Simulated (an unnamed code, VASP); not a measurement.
Al8N7 in VASP and in the unnamed code

```
CELL_PARAMETERS angstrom
-3.11100 -5.38841 0.00000
4.66650 -2.69421 0.00000
0.00000 0.00000 4.97800
ATOMIC_POSITIONS crystal
Al 0.49532 0.32745 0.01057
Al 0.49583 0.67010 0.50983
Al 0.25762 0.83482 0.00778
Al 0.24677 0.16933 0.49561
Al 0.99862 0.32729 0.01056
Al 0.00449 0.66618 0.49663
Al 0.74871 0.83712 0.00374
Al 0.75178 0.16595 0.50890
N 0.50053 0.32809 0.37603
N 0.49860 0.67206 0.88932
N 0.25313 0.82387 0.37352
N 0.25138 0.17075 0.88393
N 0.99974 0.35362 0.38169
N 0.00179 0.66436 0.88388
N 0.75239 0.83350 0.38819
```

Alike in both runs: task relaxation of the atoms; functional PBE; dispersion D3(BJ); k mesh 2 × 2 × 2; occupations fermi-dirac, width 0.05 eV; collinear spin.

|  | VASP | unnamed code |
| --- | --- | --- |
| version | VASP 6.6.1 | unnamed code |
| potentials or method | VASP PAW PBE potentials, release 64 (Al, N) | scalar-relativistic, plane waves, PAW |
| plane-wave cutoff (eV) | 520 | 420 |
| valence electrons in the cell | 59 | 59 |

```csv
,VASP,unnamed code,unnamed code less VASP
net moment per atom (μB),0.00,0.00,0.000
```

The unnamed code's warnings: filled band counts differ across k points, seeded moment not kept.

The k mesh is coarse, so the values compare programs but aren't converged.

Cost of the runs:

|  | VASP | unnamed code |
| --- | --- | --- |
| wall time | not given | 39 s |
| run on | 4 cores (one MPI rank each) | 1 thread |
| processor | virtual AMD Turin | AMD EPYC 7R43 (Zen 3) |
| launch command | `mpirun -np 4 vasp_std > vasp.out` | `dft run input.yaml --threads 1 --pin off --max-ram 3072MiB --backend cpu --events-out ev --progress --plain --runs-dir out` |

Each time is that of a single run on a host shared with other jobs, which can slow it. The unnamed code's time covers its whole relaxation, of 7 steps. The unnamed code was a development build. These times show the scale of the cost.
